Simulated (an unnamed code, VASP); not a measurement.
# Two plane-wave programs on Ta2Tl

```
Ta Tl
1.0
     0.00000    3.52690    3.52690
     3.52690    0.00000    3.52690
     3.52690    3.52690    0.00000
Ta Tl
2 1
Direct
  0.75000 0.75000 0.75000
  0.25000 0.25000 0.25000
  0.00000 0.00000 0.00000
```

Change from the starting cell: species swapped into the Ca2Pb type (Fm-3m, No. 225).

Alike in both runs: task relaxation of cell and atoms; functional PBE; k mesh 4 × 4 × 4; occupations gaussian, width 0.1 eV; no spin polarisation.

|  | VASP | unnamed code |
| --- | --- | --- |
| version | VASP 6.6.1 | unnamed code |
| potentials or method | VASP PAW PBE potentials, release 64 (Ta_pv, Tl_d), cutoff 600 eV | scalar-relativistic, plane waves, PAW |
| valence electrons in the cell | 35 | 39 |

```tsv
	VASP	unnamed code	unnamed code less VASP
gap on the k mesh at the Fermi level, each at its own relaxed structure (eV)	none	none	-
relaxed volume (Å³/atom)	22.81	22.82	+0.007
relaxed length of the cell vector where the two differ most in proportion (Å)	4.591	4.592	+0.0005
```

A gap of «none» marks a metal or a gap that the smearing closes. VASP's potentials hold 35 valence electrons a cell and the unnamed code's 39, so a difference there can come from the potentials and not from the codes.

The k mesh is coarse, so the values compare programs but aren't converged. Neither program's run includes spin-orbit coupling. Noted on VASP's run: the volume moved by over 15 %.

How long it took:

|  | VASP | unnamed code |
| --- | --- | --- |
| wall time | not given | 6.1 s |
| run on | 1 core | 1 thread |
| processor | Intel Xeon 8259CL | Intel Xeon Platinum 8375C (Ice Lake) |
| launch command | `mpirun -np 1 vasp_std > vasp.out` | `dft run input.yaml --threads 1 --pin off --max-ram 2560MiB --backend cpu --events-out ev --progress --plain --runs-dir out` |

Each run was timed once on a host shared with other jobs, which can slow it. The unnamed code's time covers its whole relaxation, of 6 steps. The unnamed code was a development build.
